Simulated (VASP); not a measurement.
## KCmS2: single point with PBE+U

KCmS2:

```
CELL_PARAMETERS angstrom
2.12885 1.22909 7.72854
-2.12885 1.22909 7.72854
0.00000 -2.45818 7.72854
ATOMIC_POSITIONS crystal
K 0.50000 0.50000 0.50000
Cm 0.00000 0.00000 0.00000
S 0.26670 0.26670 0.26670
S 0.73330 0.73330 0.73330
```

* Program: VASP 6.6.1
* Task: single point
* Functional: PBE
* Potentials or basis: VASP PAW PBE potentials, release 64 (K_sv, Cm, S)
* Cutoff: 520 eV
* k mesh: 6 × 6 × 6
* Occupations: gaussian, width 0.05 eV
* Spin: collinear spin
* Starting moments: [0.0, 7.0, 0.0, 0.0] μB
* Hubbard terms: Cm f U = 4.0 eV

```json
{
  "Pressure": "-3.3 GPa",
  "Largest force": "0.167 eV/Å",
  "Band gap on the k mesh": "2.01 eV (least direct gap 2.56 eV)",
  "Net moment": "7.00 μB per cell",
  "Site moments": "K -0.00; Cm +6.86; S -0.04 μB",
  "Valence electrons inside the program's atomic spheres": "K 7.56; Cm 15.98; S 3.74"
}
```

Forces in eV/Å, atoms in the order of the input:
```
K    0.000  0.000  0.000
Cm   0.000  0.000  0.000
S    0.000  0.000  0.167
S    0.000  0.000 -0.167
```

Stress tensor (GPa, compression positive):
```
-3.18  0.00  0.00
 0.00 -3.18  0.00
 0.00  0.00 -3.54
```

Levels at points of the mesh, in eV from the valence-band top:
Spin up:
```csv
k point,band 20,band 21,band 22,band 23,band 24,band 25,band 26,band 27
"(0.00, 0.00, 0.00)",-1.80,-0.26,0.00,0.00,2.56,3.12,3.12,3.32
"(0.50, 0.00, 0.00)",-1.58,-1.55,-0.90,-0.64,2.29,4.49,4.78,4.94
"(0.50, 0.50, 0.00)",-1.62,-1.54,-0.66,-0.60,2.01,4.24,4.92,5.04
"(0.50, 0.50, 0.50)",-1.77,-0.91,-0.07,-0.07,2.92,3.16,3.16,4.32
```
Spin down:
```
           k point  band 12  band 13  band 14  band 15  band 16  band 17  band 18  band 19  band 20  band 21
(0.00, 0.00, 0.00)    -1.61    -1.61    -0.75    -0.46    -0.46     2.82     3.67     3.90     3.90     4.06
(0.50, 0.00, 0.00)    -1.70    -1.43    -1.43    -1.11    -0.86     3.06     3.61     3.71     3.74     3.86
(0.50, 0.50, 0.00)    -1.63    -1.46    -1.43    -0.91    -0.82     2.64     3.60     3.74     3.79     3.94
(0.50, 0.50, 0.50)    -1.58    -1.58    -1.36    -0.53    -0.53     3.49     3.64     3.89     3.89     3.97
```

Eigenvalues of the final occupation matrices:
```tsv
site	spin	trace	eigenvalues
site 2 f	1	6.95	0.99 0.99 0.99 0.99 0.99 0.99 1.00
site 2 f	2	0.08	0.00 0.01 0.01 0.01 0.02 0.02 0.03
```

Wall time 13 min on 1 thread of Intel(R) Xeon(R) Platinum 8375C CPU @ 2.90GHz (Ice Lake), with other jobs on the host, peak memory 0.78 GiB.

Caveat: the magnetic or orbital state may not be the lowest; the cell stands under tension; spin-orbit coupling is left out, which moves the levels of the heavy elements. A k mesh can miss the band edges.
